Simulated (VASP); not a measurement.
# Al2C (F-43m) in VASP: a series of runs

The runs below take Al2C through relaxation of cell and atoms, single point, with PBE.

Program: VASP 6.6.1. These are calculated values, not measurements. Logs are shortened: lines on timing, memory, paths and dates and some standing lists are left out, and cuts for length are marked.

## (1) The cell of the first run

The structure is cubic, space group F-43m (No. 216). The conventional cell has a = 4.805 Å, b = 4.805 Å, c = 4.805 Å, α = 90.00°, β = 90.00°, γ = 90.00°. Within 2.8 Å of Al (site symmetry -43m) lie 4 Al at 2.08 Å and 4 C at 2.08 Å. Al (site symmetry -43m) has 4 Al at 2.08 Å and 6 C at 2.40 Å within 2.8 Å. Within 2.8 Å of C (site symmetry -43m) lie 10 Al at 2.08 to 2.40 Å.

The cell was generated, and may not be a known phase.

## (2) Relaxation of cell and atoms, PBE

INCAR

```
  PREC = Accurate
  ENCUT = 600
  EDIFF = 1E-7
  ISMEAR = 0
  SIGMA = 0.1
  LREAL = False
  LASPH = True
  NELM = 120
  ALGO = Normal
  ISIF = 3
  LWAVE = False
  LCHARG = False
  GGA = PE
  IBRION = 2
  NSW = 90
  EDIFFG = -0.04
  GGA_COMPAT = False
  NELMIN = 4
```

KPOINTS

```
regular mesh
0
Gamma
  6 6 6
```

POSCAR

```
Al2C
1.0
    0.0000000000      2.4022979900      2.4022979900
    2.4022979900      0.0000000000      2.4022979900
    2.4022979900      2.4022979900      0.0000000000
Al C
2 1
Direct
    0.2500000000      0.2500000000      0.2500000000
    0.0000000000      0.0000000000      0.0000000000
    0.5000000000      0.5000000000      0.5000000000
```

Potentials or basis: VASP PAW PBE potentials, release 64 (Al, C).

Started as:

```
$ cat potpaw_PBE.64/Al/POTCAR potpaw_PBE.64/C/POTCAR > POTCAR
$ mpirun -np 1 vasp_std > vasp.out
```

OUTCAR:

```text
PREC = Accurate
   ENCUT = 600
   EDIFF = 1E-7
   ISMEAR = 0
   LREAL = False
   LASPH = True
   NELM = 120
   ISIF = 3
   GGA = PE
   IBRION = 2
   NSW = 90
   EDIFFG = -0.04
   NELMIN = 4

 ion  position               nearest neighbor table
   1  0.250  0.250  0.250-   2 2.08   2 2.08   2 2.08   2 2.08   3 2.08   3 2.08   3 2.08   3 2.08

   2  0.000  0.000  0.000-   1 2.08   1 2.08   1 2.08   1 2.08   3 2.40   3 2.40   3 2.40   3 2.40
                             3 2.40   3 2.40
   3  0.500  0.500  0.500-   1 2.08   1 2.08   1 2.08   1 2.08   2 2.40   2 2.40   2 2.40   2 2.40
                             2 2.40   2 2.40

  LATTYP: Found a face centered cubic cell.
 ALAT       =     4.8045959800

  Lattice vectors:

 A1 = (   0.0000000000,   2.4022979900,   2.4022979900)
 A2 = (   2.4022979900,   0.0000000000,   2.4022979900)
 A3 = (   2.4022979900,   2.4022979900,   0.0000000000)

Analysis of symmetry for initial positions (statically):
=====================================================================
 Subroutine PRICEL returns:
 Original cell was already a primitive cell.

 Routine SETGRP: Setting up the symmetry group for a
 face centered cubic supercell.

 Subroutine GETGRP returns: Found 24 space group operations
 (whereof 24 operations were pure point group operations)
 out of a pool of 48 trial point group operations.

The static configuration has the point symmetry T_d .

Analysis of symmetry for dynamics (positions and initial velocities):
=====================================================================
 Subroutine PRICEL returns:
 Original cell was already a primitive cell.

 Routine SETGRP: Setting up the symmetry group for a
 face centered cubic supercell.

 Subroutine GETGRP returns: Found 24 space group operations
 (whereof 24 operations were pure point group operations)
 out of a pool of 48 trial point group operations.

The dynamic configuration has the point symmetry T_d .

 Subroutine INISYM returns: Found 24 space group operations
 (whereof 24 operations are pure point group operations),
 and found     1 'primitive' translations

----------------------------------------------------------------------------------------

                                     Primitive cell

  volume of cell :      27.7275

  direct lattice vectors                    reciprocal lattice vectors
     0.000000000  2.402297990  2.402297990    -0.208134046  0.208134046  0.208134046
     2.402297990  0.000000000  2.402297990     0.208134046 -0.208134046  0.208134046
     2.402297990  2.402297990  0.000000000     0.208134046  0.208134046 -0.208134046

  length of vectors
     3.397362398  3.397362398  3.397362398     0.360498742  0.360498742  0.360498742

  position of ions in fractional coordinates (direct lattice)
[... 64 lines left out ...]
   ISTART =      0    job   : 0-new  1-cont  2-samecut
   ICHARG =      2    charge: 1-file 2-atom 10-const
   ISPIN  =      1    spin polarized calculation?
   LNONCOLLINEAR =      F non collinear calculations
   LSORBIT =      F    spin-orbit coupling
   LASPH  =      T    aspherical Exc in radial PAW
   ENCUT  =  600.0 eV  44.10 Ry    6.64 a.u.   6.79  6.79  6.79*2*pi/ulx,y,z
   NELM   =    120;   NELMIN=  4; NELMDL= -5     # of ELM steps
   EDIFF  = 0.1E-06   stopping-criterion for ELM
   LREAL  =      F    real-space projection
   EDIFFG = -.4E-01   stopping-criterion for IOM
   NSW    =     90    number of steps for IOM
   IBRION =      2    ionic relax: 0-MD 1-quasi-New 2-CG
   NFREE  =      1    steps in history (QN), initial steepest desc. (CG)
   ISIF   =      3    stress and relaxation
   ISYM   =      2    0-nonsym 1-usesym 2-fastsym
   POTIM  = 0.5000    time-step for ionic-motion
   TEBEG  =    0.0;   TEEND  =   0.0 temperature during run
   PSTRESS=    0.0 pullay stress
   NELECT =      10.0000    total number of electrons
   NUPDOWN=      -1.0000    fix difference up-down
   EMIN   =  10.00;   EMAX   =-10.00  energy-range for DOS
   EFERMI =   0.00;   METHOD = LEGACY
   ISMEAR =     0;   SIGMA  =   0.10  broadening in eV -4-tet -1-fermi 0-gaus
   EFERMI_NEDOS =   21; number of points for ismear=-14 and -15
   IALGO  =     38    algorithm
   IMIX   =      4    mixing-type and parameters
     AMIX     =   0.40;   BMIX     =  1.00
     AMIX_MAG =   1.60;   BMIX_MAG =  1.00
  volume/ion in A,a.u.               =       9.24        62.37
  Fermi-wavevector in a.u.,A,eV,Ry     =   1.165301  2.202099 18.475697  1.357925
  Thomas-Fermi vector in A             =   2.301828
   LORBIT       =      0    0 simple, 1 ext, 2 COOP (PROOUT), +10 PAW based schemes
   GGA     = PE    functional components
   LHFCALC =     F    Hartree Fock is set to
   AEXX    =    0.0000 exact exchange contribution
   IVDW    =     0    specifies the selected vdW correction
   LEPSILON=     F    determine dielectric tensor
   LRPA    =     F    only Hartree local field effects (RPA)
 conjugate gradient relaxation of ions
 non-spin polarized calculation
 Gauss-broadening in eV      SIGMA  =   0.10
  energy-cutoff  :      600.00
  volume of cell :       27.73
 maximum number of plane-waves:       941
   NGX = 13   NGY = 13   NGZ = 13

--------------------------------------- Ionic step        1  -------------------------------------------

 number of electron      10.0000000 magnetization

 Free energy of the ion-electron system (eV)
  ---------------------------------------------------
  ext. energy  EPLUGINS =         0.00000000
  ---------------------------------------------------
  free energy    TOTEN  =        -8.47155065 eV

  energy without entropy =       -8.46956437  energy(sigma->0) =       -8.47055751

 E-fermi :  13.2010     XC(G=0): -12.0192

 val. band max:       12.8875535375   @ k =   0.1667   0.0000   0.0000
 cond. band min:      13.2235200015   @ k =   0.5000   0.0000   0.0000
 fundamental gap:      0.3359664640
 Fermi energy:        13.2009896765

 k-point     1 :       0.0000    0.0000    0.0000
  band No.  band energies     occupation
      1      -4.2452      2.00000
      2       9.2169      2.00000
      3       9.2169      2.00000
      4       9.2169      2.00000
      5      12.1076      2.00000
      6      14.6340      0.00000
      7      14.6340      0.00000
      8      14.6340      0.00000
      9      19.2980      0.00000
[... 290 lines left out ...]
--------------------------------------- Ionic step        4  -------------------------------------------

 number of electron      10.0000000 magnetization

 Free energy of the ion-electron system (eV)
  ---------------------------------------------------
  ext. energy  EPLUGINS =         0.00000000
  ---------------------------------------------------
  free energy    TOTEN  =       -12.41259091 eV

  energy without entropy =      -12.41258497  energy(sigma->0) =      -12.41258794

 E-fermi :   6.3011     XC(G=0):  -9.9069

 val. band max:        6.0247722479   @ k =  -0.3333   0.3333   0.1667
 cond. band min:       6.5562947978   @ k =   0.1667   0.1667   0.0000
 fundamental gap:      0.5315225498
 Fermi energy:         6.3011014952

 k-point     1 :       0.0000    0.0000    0.0000
  band No.  band energies     occupation
      1      -6.1341      2.00000
      2       2.8415      2.00000
      3       4.6232      2.00000
      4       4.6232      2.00000
      5       4.6232      2.00000
      6       7.8723      0.00000
      7       7.8723      0.00000
      8       7.8723      0.00000
      9      11.5750      0.00000
[... 208 lines left out ...]
  FREE ENERGIE OF THE ION-ELECTRON SYSTEM (eV)
  ---------------------------------------------------
  free  energy   TOTEN  =       -12.4125909055 eV

  energy  without entropy=      -12.4125849737  energy(sigma->0) =      -12.41258794

 reached required accuracy - stopping structural energy minimisation
```

It took 19 s on 1 thread of Intel Xeon 8481C, shared host; peak memory 0.15 GiB.

Results:

```
Free energy                           : -12.4126 eV
Relaxed volume                        : 15.39 Å³/atom
Relaxed cell                          : a = 4.027 Å, b = 4.027 Å, c = 4.027 Å, α = 60.00°, β = 60.00°, γ = 60.00°
Space group after relaxing (to 0.1 Å) : F-43m (No. 216)
Energy gained by relaxing             : 1313.7 meV/atom
Ionic steps                           : 4
Pressure after relaxing               : -0.3 GPa
Band gap on the k mesh                : 0.53 eV (least direct gap 0.58 eV)
```

Step by step:
```csv
step,energy change (eV),largest force (eV/Å),pressure (GPa),volume (Å³)
1,0.0000,0.0000,102.59,27.73
2,-3.3091,0.0000,-12.86,58.90
3,-3.9389,0.0000,1.19,45.34
4,-3.9410,0.0000,-0.34,46.16
```

Final structure:
```
CELL_PARAMETERS angstrom
0.00000 2.84720 2.84720
2.84720 0.00000 2.84720
2.84720 2.84720 0.00000
ATOMIC_POSITIONS crystal
Al 0.25000 0.25000 0.25000
Al 0.00000 0.00000 0.00000
C 0.50000 0.50000 0.50000
```

Levels at points of the mesh, in eV from the valence-band top:
```tsv
k point	band 2	band 3	band 4	band 5	band 6	band 7	band 8	band 9
(0.00, 0.00, 0.00)	-3.18	-1.40	-1.40	-1.40	1.85	1.85	1.85	5.55
(0.50, 0.00, 0.00)	-7.65	-1.88	-1.88	-1.44	0.92	0.92	2.06	6.14
(0.50, 0.50, 0.00)	-6.61	-4.06	-3.55	-3.55	0.66	4.31	4.31	5.00
```

Caveat: the volume moved by over 15 % at a fixed basis, so the end points are rough.

## (3) Single point, PBE

This run uses another cell than the first one, of 15.43 Å³/atom.

INCAR

```
SYSTEM = Al2C
ALGO = Normal
EDIFF = 1E-6
ENCUT = 600
GGA = PE
GGA_COMPAT = .FALSE.
ISIF = 2
ISMEAR = 0
LASPH = .TRUE.
LCHARG = .FALSE.
LREAL = .FALSE.
LWAVE = .FALSE.
NBANDS = 12
NELM = 120
PREC = Accurate
SIGMA = 0.02
```

KPOINTS

```
k-points
0
G
  12 12 12
  0 0 0
```

POSCAR

```
Al2C
1.0
    0.0000000000      2.8499689445      2.8499689445
    2.8499689445      0.0000000000      2.8499689445
    2.8499689445      2.8499689445      0.0000000000
Al C
2 1
Direct
    0.7500000000      0.7500000000      0.7500000000
    0.0000000000      0.0000000000      0.0000000000
    0.5000000000      0.5000000000      0.5000000000
```

Potentials or basis: VASP PAW PBE potentials, release 64 (Al, C).

Started as:

```
$ cat potpaw_PBE.64/Al/POTCAR potpaw_PBE.64/C/POTCAR > POTCAR
$ mpirun -np 1 vasp_std > vasp.out
```

OUTCAR:

```text
SYSTEM = Al2C
   EDIFF = 1E-6
   ENCUT = 600
   GGA = PE
   ISIF = 2
   ISMEAR = 0
   LASPH = .TRUE.
   LREAL = .FALSE.
   NELM = 120
   PREC = Accurate

 ion  position               nearest neighbor table
   1  0.750  0.750  0.750-   3 2.47   3 2.47   3 2.47   2 2.47   2 2.47   2 2.47   3 2.47   2 2.47

   2  0.000  0.000  0.000-   1 2.47   1 2.47   1 2.47   1 2.47
   3  0.500  0.500  0.500-   1 2.47   1 2.47   1 2.47   1 2.47

  LATTYP: Found a face centered cubic cell.
 ALAT       =     5.6999378890

  Lattice vectors:

 A1 = (   0.0000000000,   2.8499689445,   2.8499689445)
 A2 = (   2.8499689445,   0.0000000000,   2.8499689445)
 A3 = (   2.8499689445,   2.8499689445,   0.0000000000)

Analysis of symmetry for initial positions (statically):
=====================================================================
 Subroutine PRICEL returns:
 Original cell was already a primitive cell.

 Routine SETGRP: Setting up the symmetry group for a
 face centered cubic supercell.

 Subroutine GETGRP returns: Found 24 space group operations
 (whereof 24 operations were pure point group operations)
 out of a pool of 48 trial point group operations.
[... 171 lines left out ...]

 k-point     1 :       0.0000    0.0000    0.0000
  band No.  band energies     occupation
      1      -6.1307      2.00000
      2       2.8129      2.00000
      3       4.6194      2.00000
      4       4.6194      2.00000
      5       4.6194      2.00000
      6       7.8417      0.00000
      7       7.8417      0.00000
      8       7.8417      0.00000
      9      11.5339      0.00000
     10      11.5339      0.00000
     11      11.5339      0.00000
     12      12.7728      0.00000
[... 331 lines left out ...]
 k-point    24 :      -0.4167    0.1667    0.0000
  band No.  band energies     occupation
      1      -4.1794      2.00000
      2      -1.3273      2.00000
      3       2.1437      2.00000
      4       3.7170      2.00000
      5       5.2548      2.00000
      6       6.8942      0.00000
      7       7.6378      0.00000
      8       9.2325      0.00000
      9      12.1691      0.00000
     10      12.8833      0.00000
     11      13.0280      0.00000
     12      16.2184      0.00000

 [... further k-points ...]
[... 5 lines left out ...]
  --------------------------------------------------------------------------------------
  -------------------------------------------------------------------------------------
  Total       -0.0067976     -0.0067976     -0.0067976      0.0000000      0.0000000      0.0000000
  in kB       -0.2352441     -0.2352441     -0.2352441      0.0000000      0.0000000      0.0000000
  external PRESSURE =      -0.2352441 kB  Pullay stress =       0.0000000 kB

 VOLUME and BASIS-vectors are now :
 -----------------------------------------------------------------------------
  energy-cutoff  :      600.00
  volume of cell :       46.30
      direct lattice vectors                 reciprocal lattice vectors
     0.000000000  2.849968945  2.849968945    -0.175440508  0.175440508  0.175440508
     2.849968945  0.000000000  2.849968945     0.175440508 -0.175440508  0.175440508
     2.849968945  2.849968945  0.000000000     0.175440508  0.175440508 -0.175440508

 POSITION                                       TOTAL-FORCE (eV/Angst)
 -----------------------------------------------------------------------------------
      4.27495      4.27495      4.27495         0.000000      0.000000      0.000000
      0.00000      0.00000      0.00000        -0.000000     -0.000000     -0.000000
      2.84997      2.84997      2.84997         0.000000      0.000000      0.000000
 -----------------------------------------------------------------------------------
    total drift:                                0.000000      0.000000      0.000000

  FREE ENERGIE OF THE ION-ELECTRON SYSTEM (eV)
  ---------------------------------------------------
  free  energy   TOTEN  =       -12.3788421437 eV

  energy  without entropy=      -12.3788421434  energy(sigma->0) =      -12.37884214
```

stdout:

```text
POSCAR found type information on POSCAR AlC
 POSCAR found :  2 types and       3 ions
 scaLAPACK will be used
 LDA part: xc-table for (Slater+PW92), standard interpolation
 POSCAR, INCAR and KPOINTS ok, starting setup
 FFT: planning ... GRIDC
 FFT: planning ... GRID_SOFT
 FFT: planning ... GRID
 WAVECAR not read
 entering main loop
```

It took 25 s on 1 thread of Intel Xeon 8481C, shared host; peak memory 0.2 GiB.

Results:

```
Free energy            : -12.3788 eV
Pressure               : 0.0 GPa
Band gap on the k mesh : 0.15 eV (least direct gap 0.33 eV)
```

## (4) Single point, PBE

This run uses another cell than the first one, of 15.32 Å³/atom.

INCAR

```
  PREC = Accurate
  ENCUT = 600
  EDIFF = 1E-6
  ISMEAR = 0
  SIGMA = 0.1
  LREAL = F
  LASPH = T
  NELM = 120
  ALGO = Normal
  ISIF = 2
  LWAVE = F
  LCHARG = T
  GGA = PE
  LELF = T
  LVHAR = T
  NBANDS = 12
  GGA_COMPAT = F
```

KPOINTS

```
Automatic mesh
0
Gamma
  6 6 6
```

POSCAR

```
Al2C
1.0
    0.0000000000      2.8428642521      2.8428642521
    2.8428642521      0.0000000000      2.8428642521
    2.8428642521      2.8428642521      0.0000000000
Al C
2 1
Direct
    0.2500000000      0.2500000000      0.2500000000
    0.0000000000      0.0000000000      0.0000000000
    0.5000000000      0.5000000000      0.5000000000
```

Started as:

```
$ cat potpaw_PBE.64/Al/POTCAR potpaw_PBE.64/C/POTCAR > POTCAR
$ mpirun -np 1 vasp_std > vasp.out
```

Run time: 10 s. Hardware: 1 thread of Intel Xeon 8481C, shared host; peak memory 0.17 GiB.

The run converged. Its results:

* Free energy: -12.4223 eV
* Pressure: 0.2 GPa
* Band gap on the k mesh: 0.54 eV (least direct gap 0.59 eV)

Levels at points of the mesh, in eV from the valence-band top:
| k point | band 2 | band 3 | band 4 | band 5 | band 6 | band 7 | band 8 | band 9 |
| --- | --- | --- | --- | --- | --- | --- | --- | --- |
| (0.00, 0.00, 0.00) | -3.16 | -1.41 | -1.41 | -1.41 | 1.85 | 1.85 | 1.85 | 5.56 |
| (0.50, 0.00, 0.00) | -7.67 | -1.90 | -1.90 | -1.43 | 0.92 | 0.92 | 2.08 | 6.15 |
| (0.50, 0.50, 0.00) | -6.63 | -4.06 | -3.56 | -3.56 | 0.65 | 4.32 | 4.32 | 5.01 |

A k mesh can miss the band edges.

## (5) Single point, PBE

INCAR

```
PREC = Accurate ; ENCUT = 600
EDIFF = 1E-6 ; ISMEAR = 0
SIGMA = 0.1 ; LREAL = F
LASPH = T ; NELM = 120
ALGO = Normal ; ISIF = 2
LWAVE = F ; LCHARG = T
GGA = PE ; LELF = T
LVHAR = T ; NBANDS = 12
GGA_COMPAT = F
```

KPOINTS

```
regular mesh
0
Gamma
  6 6 6
```

POSCAR

```
Al2C
1.0
    0.0000000000      2.4022979900      2.4022979900
    2.4022979900      0.0000000000      2.4022979900
    2.4022979900      2.4022979900      0.0000000000
Al C
2 1
Direct
    0.2500000000      0.2500000000      0.2500000000
    0.0000000000      0.0000000000      0.0000000000
    0.5000000000      0.5000000000      0.5000000000
```

Started as:

```
$ cat potpaw_PBE.64/Al/POTCAR potpaw_PBE.64/C/POTCAR > POTCAR
$ mpirun -np 1 vasp_std > vasp.out
```

Wall time 5.6 s (1 thread of Intel Xeon 8481C, shared host); peak memory 0.15 GiB.

The run converged. Its results:

| Quantity | Value |
| --- | --- |
| Free energy | -8.4716 eV |
| Pressure | 102.6 GPa |
| Band gap on the k mesh | zero (bands 5 and 6 overlap by 1.58 eV) |

Levels at points of the mesh, in eV from the Fermi level:
```tsv
k point	band 2	band 3	band 4	band 5	band 6	band 7	band 8	band 9
(0.00, 0.00, 0.00)	-3.98	-3.98	-3.98	-1.09	1.43	1.43	1.43	6.10
(0.50, 0.00, 0.00)	-11.67	-4.71	-4.71	-0.75	0.02	0.02	3.21	7.57
(0.50, 0.50, 0.00)	-10.48	-6.79	-6.79	-4.99	-1.10	5.74	5.74	6.83
```

Caveat: the k points lie up to 0.38 Å⁻¹ apart, too coarse for converged energies and pressures of a metal.

## (6) The runs side by side

```csv
task,cell,k mesh,smearing,gap on the mesh (eV),pressure (GPa)
relaxation of cell and atoms,"relaxed from a = 3.397 Å, angles 60.0°, 3 atoms",6 × 6 × 6,gaussian 0.1 eV,0.53,-0.3
single point,"a = 4.030 Å, angles 60.0°, 3 atoms",12 × 12 × 12,gaussian 0.02 eV,0.15,0.0
single point,"a = 4.020 Å, angles 60.0°, 3 atoms",6 × 6 × 6,gaussian 0.1 eV,0.54,0.2
single point,"a = 3.397 Å, angles 60.0°, 3 atoms",6 × 6 × 6,gaussian 0.1 eV,none,102.6
```

Alike in all rows: level PBE; potentials or basis VASP PAW PBE potentials, release 64 (Al, C); no spin polarisation; cutoff (eV) 600.

Caveats: some runs use coarse meshes; the volume moved by over 15 % at a fixed basis, so the end points are rough (at least some runs).

Total energies depend on the potentials used, so only differences within one code and one set of settings carry meaning.

The gap in the log of VASP goes by the Fermi energy; the results here count the filled bands.